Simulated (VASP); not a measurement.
# Ni (Im-3m) in VASP: a series of runs

Ni is run at these levels: BLYP; tasks: single point.

Program: VASP 6.6.1. These are calculated values, not measurements. Logs are shortened: lines on timing, memory, paths and dates and some standing lists are left out, and cuts for length are marked.

## Step 1: The cell of the first run

Symmetry: Im-3m, No. 229, cubic system. The conventional cell has a = 2.880 Å, b = 2.880 Å, c = 2.880 Å, α = 90.00°, β = 90.00°, γ = 90.00°. Ni (site symmetry m-3m) has 14 Ni at 2.49 to 2.88 Å within 3.3 Å.

## Step 2: Single point, BLYP (volume scaled by 1.04)

The input, INCAR:

```
PREC = Accurate
ENCUT = 520
EDIFF = 1E-6
ISMEAR = -1
SIGMA = 0.1
LREAL = False
LASPH = True
NELM = 80
ALGO = Normal
ISIF = 2
LWAVE = False
LCHARG = False
GGA = B5
ALDAX = 1.0
AGGAX = 1.0
AGGAC = 1.0
ALDAC = 0.0
NBANDS = 11
```

The input, KPOINTS:

```
Automatic mesh
0
Gamma
  17 17 17
```

The input, POSCAR:

```
Ni
1.0
   -1.4401760391      1.4401760391      1.4401760391
    1.4401760391     -1.4401760391      1.4401760391
    1.4401760391      1.4401760391     -1.4401760391
Ni
1
Direct
    0.0000000000      0.0000000000      0.0000000000
```

Potentials or basis: VASP PAW PBE potentials, release 64 (Ni).

The run is started by

```sh
$ cat potpaw_PBE.64/Ni/POTCAR > POTCAR
$ mpirun -np 1 vasp_std > vasp.out
```

OUTCAR:

```text
PREC = Accurate
   ENCUT = 520
   EDIFF = 1E-6
   ISMEAR = -1
   LREAL = False
   LASPH = True
   NELM = 80
   ISIF = 2
   GGA = B5

 ion  position               nearest neighbor table
   1  0.000  0.000  0.000-

  LATTYP: Found a body centered cubic cell.
 ALAT       =     2.8803520782

  Lattice vectors:

 A1 = (  -1.4401760391,   1.4401760391,   1.4401760391)
 A2 = (   1.4401760391,  -1.4401760391,   1.4401760391)
 A3 = (   1.4401760391,   1.4401760391,  -1.4401760391)

Analysis of symmetry for initial positions (statically):
=====================================================================
 Subroutine PRICEL returns:
 Original cell was already a primitive cell.

 Routine SETGRP: Setting up the symmetry group for a
 body centered cubic supercell.

 Subroutine GETGRP returns: Found 48 space group operations
 (whereof 48 operations were pure point group operations)
 out of a pool of 48 trial point group operations.

The static configuration has the point symmetry O_h .

Analysis of symmetry for dynamics (positions and initial velocities):
=====================================================================
 Subroutine PRICEL returns:
 Original cell was already a primitive cell.

 Routine SETGRP: Setting up the symmetry group for a
 body centered cubic supercell.

 Subroutine GETGRP returns: Found 48 space group operations
 (whereof 48 operations were pure point group operations)
 out of a pool of 48 trial point group operations.

The dynamic configuration has the point symmetry O_h .

 Subroutine INISYM returns: Found 48 space group operations
 (whereof 48 operations are pure point group operations),
 and found     1 'primitive' translations

----------------------------------------------------------------------------------------

                                     Primitive cell

  volume of cell :      11.9483

  direct lattice vectors                    reciprocal lattice vectors
    -1.440176039  1.440176039  1.440176039     0.000000000  0.347179780  0.347179780
     1.440176039 -1.440176039  1.440176039     0.347179780  0.000000000  0.347179780
     1.440176039  1.440176039 -1.440176039     0.347179780  0.347179780  0.000000000

  length of vectors
     2.494458072  2.494458072  2.494458072     0.490986353  0.490986353  0.490986353

  position of ions in fractional coordinates (direct lattice)
     0.000000000  0.000000000  0.000000000

  ion indices of the primitive-cell ions
   primitive index   ion index
                 1           1

----------------------------------------------------------------------------------------

 KPOINTS: Automatic mesh

Automatic generation of k-mesh.
 Grid dimensions read from file:
 generate k-points for:   17   17   17

 Generating k-lattice:

  Cartesian coordinates                     Fractional coordinates (reciprocal lattice)
     0.000000000  0.020422340  0.020422340     0.058823529  0.000000000  0.000000000
     0.020422340  0.000000000  0.020422340     0.000000000  0.058823529  0.000000000
     0.020422340  0.020422340  0.000000000     0.000000000  0.000000000  0.058823529

  Length of vectors
     0.028881550  0.028881550  0.028881550

  Shift w.r.t. Gamma in fractional coordinates (k-lattice)
     0.000000000  0.000000000  0.000000000

 Subroutine IBZKPT returns following result:
 ===========================================

 Found    165 irreducible k-points:

 Following reciprocal coordinates:
            Coordinates               Weight
  0.000000  0.000000  0.000000      1.000000
  0.058824  0.000000  0.000000     12.000000
  0.117647  0.000000  0.000000     12.000000
  0.176471  0.000000  0.000000     12.000000
  0.235294  0.000000  0.000000     12.000000
  0.294118  0.000000  0.000000     12.000000
[... 16 lines left out ...]
  0.411765  0.117647 -0.000000     48.000000
  0.176471  0.176471  0.000000     24.000000
 [... further k-points ...]
   k-points           NKPTS =    165   k-points in BZ     NKDIM =    165   number of bands    NBANDS=     11
   number of dos      NEDOS =    301   number of ions     NIONS =      1
   total plane-waves  NPLWV =   8000
   dimension x,y,z NGX =    20 NGY =   20 NGZ =   20
   dimension x,y,z NGXF=    40 NGYF=   40 NGZF=   40
   ions per type =               1
   NGX,Y,Z   is equivalent  to a cutoff of  13.33, 13.33, 13.33 a.u.
   NGXF,Y,Z  is equivalent  to a cutoff of  26.66, 26.66, 26.66 a.u.
 SYSTEM =  unknown system
   PREC   = accura    normal or accurate (medium, high low for compatibility)
   ISTART =      0    job   : 0-new  1-cont  2-samecut
   ICHARG =      2    charge: 1-file 2-atom 10-const
   ISPIN  =      1    spin polarized calculation?
   LNONCOLLINEAR =      F non collinear calculations
   LSORBIT =      F    spin-orbit coupling
   LASPH  =      T    aspherical Exc in radial PAW
   ENCUT  =  520.0 eV  38.22 Ry    6.18 a.u.   4.64  4.64  4.64*2*pi/ulx,y,z
   NELM   =     80;   NELMIN=  2; NELMDL= -5     # of ELM steps
   EDIFF  = 0.1E-05   stopping-criterion for ELM
   LREAL  =      F    real-space projection
   EDIFFG = 0.1E-04   stopping-criterion for IOM
   NSW    =      0    number of steps for IOM
   IBRION =     -1    ionic relax: 0-MD 1-quasi-New 2-CG
   NFREE  =      0    steps in history (QN), initial steepest desc. (CG)
   ISIF   =      2    stress and relaxation
   ISYM   =      2    0-nonsym 1-usesym 2-fastsym
   POTIM  = 0.5000    time-step for ionic-motion
   TEBEG  =    0.0;   TEEND  =   0.0 temperature during run
   PSTRESS=    0.0 pullay stress
   NELECT =      10.0000    total number of electrons
   NUPDOWN=      -1.0000    fix difference up-down
   EMIN   =  10.00;   EMAX   =-10.00  energy-range for DOS
   EFERMI =   0.00;   METHOD = LEGACY
   ISMEAR =    -1;   SIGMA  =   0.10  broadening in eV -4-tet -1-fermi 0-gaus
   EFERMI_NEDOS =   21; number of points for ismear=-14 and -15
   IALGO  =     38    algorithm
   IMIX   =      4    mixing-type and parameters
     AMIX     =   0.40;   BMIX     =  1.00
     AMIX_MAG =   1.60;   BMIX_MAG =  1.00
  volume/ion in A,a.u.               =      11.95        80.63
  Fermi-wavevector in a.u.,A,eV,Ry     =   1.542787  2.915444 32.384467  2.380191
  Thomas-Fermi vector in A             =   2.648542
   LORBIT       =      0    0 simple, 1 ext, 2 COOP (PROOUT), +10 PAW based schemes
   GGA     = B5    functional components
   LHFCALC =     F    Hartree Fock is set to
   AEXX    =    0.0000 exact exchange contribution
   IVDW    =     0    specifies the selected vdW correction
   LEPSILON=     F    determine dielectric tensor
   LRPA    =     F    only Hartree local field effects (RPA)
 non-spin polarized calculation
  energy-cutoff  :      520.00
  volume of cell :       11.95
 maximum number of plane-waves:       333
   NGX =  9   NGY =  9   NGZ =  9

 number of electron      10.0000013 magnetization

 Free energy of the ion-electron system (eV)
  ---------------------------------------------------
  ext. energy  EPLUGINS =         0.00000000
  ---------------------------------------------------
  free energy    TOTEN  =        -4.53244674 eV

  energy without entropy =       -4.45703398  energy(sigma->0) =       -4.49474036

 E-fermi :   8.3739     XC(G=0): -12.1268

 val. band max:        8.3696209171   @ k =  -0.4118   0.4118   0.4118
 cond. band min:       8.3768193556   @ k =  -0.4118  -0.4706   0.0588
 fundamental gap:      0.0071984385
 Fermi energy:         8.3738964266

 k-point     1 :       0.0000    0.0000    0.0000
  band No.  band energies     occupation
      1       0.3219      2.00000
      2       6.6965      2.00000
      3       6.6965      2.00000
      4       6.6965      2.00000
      5       7.8490      1.98955
      6       7.8490      1.98955
      7      34.2533      0.00000
      8      34.2533      0.00000
      9      34.2533      0.00000
     10      38.1392      0.00000
     11      38.1393      0.00000

 k-point     2 :       0.0588    0.0000    0.0000
  band No.  band energies     occupation
      1       0.4560      2.00000
      2       6.6678      2.00000
      3       6.6950      2.00000
      4       6.7547      2.00000
      5       7.8203      1.99214
      6       7.8512      1.98932
      7      32.9620      0.00000
      8      33.9416      0.00000
      9      34.0033      0.00000
     10      36.6269      0.00000
     11      36.8811      0.00000

 k-point     3 :       0.1176    0.0000    0.0000
  band No.  band energies     occupation
      1       0.8524      2.00000
      2       6.5861      2.00000
      3       6.6832      2.00000
      4       6.9242      2.00000
      5       7.7518      1.99603
      6       7.8583      1.98854
      7      30.1987      0.00000
      8      32.8398      0.00000
      9      33.4470      0.00000
     10      34.6171      0.00000
     11      35.6993      0.00000

 k-point     4 :       0.1765    0.0000    0.0000
  band No.  band energies     occupation
      1       1.4904      2.00000
      2       6.4640      2.00000
      3       6.6486      2.00000
      4       7.1901      1.99999
      5       7.6878      1.99791
      6       7.8712      1.98697
      7      27.1321      0.00000
      8      31.3873      0.00000
      9      32.7431      0.00000
     10      32.8435      0.00000
     11      35.0371      0.00000

 k-point     5 :       0.2353    0.0000    0.0000
  band No.  band energies     occupation
      1       2.3226      2.00000
      2       6.3191      2.00000
      3       6.6096      2.00000
      4       7.5261      1.99958
      5       7.6685      1.99827
      6       7.8905      1.98421
      7      24.0982      0.00000
      8      30.0041      0.00000
      9      31.0491      0.00000
     10      32.3102      0.00000
     11      34.6010      0.00000

 k-point     6 :       0.2941    0.0000    0.0000
  band No.  band energies     occupation
      1       3.2387      2.00000
      2       6.1719      2.00000
      3       6.6727      2.00000
      4       7.6983      1.99767
      5       7.8946      1.98355
      6       7.9149      1.97989
      7      21.2100      0.00000
      8      28.8239      0.00000
      9      29.5854      0.00000
     10      31.8832      0.00000
     11      34.3436      0.00000

 k-point     7 :       0.3529    0.0000    0.0000
  band No.  band energies     occupation
      1       4.0074      2.00000
      2       6.0418      2.00000
      3       7.0599      2.00000
      4       7.7602      1.99569
      5       7.9408      1.97404
      6       8.2468      1.56177
      7      18.5494      0.00000
      8      27.9016      0.00000
      9      28.4074      0.00000
     10      31.5686      0.00000
     11      34.2184      0.00000

 k-point     8 :       0.4118    0.0000    0.0000
  band No.  band energies     occupation
      1       4.4116      2.00000
      2       5.9453      2.00000
      3       7.7108      1.99737
      4       7.9628      1.96776
      5       8.0291      1.93836
      6       8.5270      0.35560
      7      16.2499      0.00000
      8      27.2692      0.00000
      9      27.5747      0.00000
     10      31.3630      0.00000
     11      34.1746      0.00000
[... 141 lines left out ...]
 k-point    19 :       0.1765    0.1176   -0.0000
  band No.  band energies     occupation
      1       2.6729      2.00000
      2       6.3337      2.00000
      3       6.4347      2.00000
      4       7.6017      1.99911
      5       7.7617      1.99562
      6       7.9600      1.96862
      7      24.3694      0.00000
      8      26.2975      0.00000
      9      29.9631      0.00000
     10      33.8944      0.00000
     11      36.7495      0.00000

 k-point    20 :       0.2353    0.1176    0.0000
  band No.  band energies     occupation
      1       3.5632      2.00000
      2       6.1865      2.00000
      3       6.4315      2.00000
      4       7.6309      1.99881
      5       7.9643      1.96725
      6       8.2486      1.55577
      7      21.4982      0.00000
      8      25.2474      0.00000
      9      28.7994      0.00000
     10      33.5522      0.00000
     11      37.2432      0.00000

 k-point    21 :       0.2941    0.1176    0.0000
  band No.  band energies     occupation
      1       4.3032      2.00000
      2       6.0611      2.00000
      3       6.6331      2.00000
      4       7.6991      1.99766
      5       8.0164      1.94549
      6       8.7910      0.03042
      7      18.8251      0.00000
      8      24.4230      0.00000
      9      27.8698      0.00000
     10      33.2600      0.00000
     11      37.3315      0.00000

 k-point    22 :       0.3529    0.1176    0.0000
  band No.  band energies     occupation
      1       4.6733      2.00000
      2       5.9732      2.00000
      3       7.0406      2.00000
      4       7.7633      1.99555
      5       8.1064      1.87112
      6       9.5186      0.00002
      7      16.4805      0.00000
      8      23.8427      0.00000
      9      27.2207      0.00000
     10      33.0601      0.00000
     11      37.2737      0.00000

 k-point    23 :       0.4118    0.1176   -0.0000
  band No.  band energies     occupation
      1       4.7784      2.00000
      2       5.9279      2.00000
      3       7.3180      1.99995
      4       7.7829      1.99459
      5       8.2195      1.64812
      6      10.3395      0.00000
      7      14.8133      0.00000
      8      23.5404      0.00000
      9      26.8870      0.00000
     10      32.9600      0.00000
     11      37.2372      0.00000

 k-point    24 :       0.1765    0.1765    0.0000
  band No.  band energies     occupation
      1       3.5007      2.00000
      2       6.2520      2.00000
      3       6.3024      2.00000
      4       7.5972      1.99915
      5       7.9661      1.96667
      6       8.2759      1.45433
      7      23.1050      0.00000
      8      23.4885      0.00000
      9      28.8668      0.00000
     10      34.1500      0.00000
     11      36.7807      0.00000

 [... further k-points ...]
[... 5 lines left out ...]
  --------------------------------------------------------------------------------------
  -------------------------------------------------------------------------------------
  Total       -0.4272717     -0.4272717     -0.4272717     -0.0000000      0.0000000      0.0000000
  in kB      -57.2938440    -57.2938440    -57.2938440     -0.0000000      0.0000000      0.0000000
  external PRESSURE =     -57.2938440 kB  Pullay stress =       0.0000000 kB

 VOLUME and BASIS-vectors are now :
 -----------------------------------------------------------------------------
  energy-cutoff  :      520.00
  volume of cell :       11.95
      direct lattice vectors                 reciprocal lattice vectors
    -1.440176039  1.440176039  1.440176039     0.000000000  0.347179780  0.347179780
     1.440176039 -1.440176039  1.440176039     0.347179780  0.000000000  0.347179780
     1.440176039  1.440176039 -1.440176039     0.347179780  0.347179780  0.000000000

 POSITION                                       TOTAL-FORCE (eV/Angst)
 -----------------------------------------------------------------------------------
      0.00000      0.00000      0.00000        -0.000000     -0.000000      0.000000
 -----------------------------------------------------------------------------------
    total drift:                                0.000000     -0.000000      0.000000

  FREE ENERGIE OF THE ION-ELECTRON SYSTEM (eV)
  ---------------------------------------------------
  free  energy   TOTEN  =        -4.5324467372 eV

  energy  without entropy=       -4.4570339763  energy(sigma->0) =       -4.49474036
```

Wall time 38 s (1 thread of Intel Xeon 8259CL, shared host); peak memory 0.14 GiB.

What came out:

```yaml
Free_energy: -4.5324 eV
Pressure: -5.7 GPa
Band_gap_on_the_k_mesh: zero (band 5 reaches 8.68 eV, above the bottom of band 6 at 7.80 eV)
```

Caveat: the PAW data sets were made with another functional, which shifts forces and pressure a little; the run has no spin polarisation.

[end of part 1 of 2]
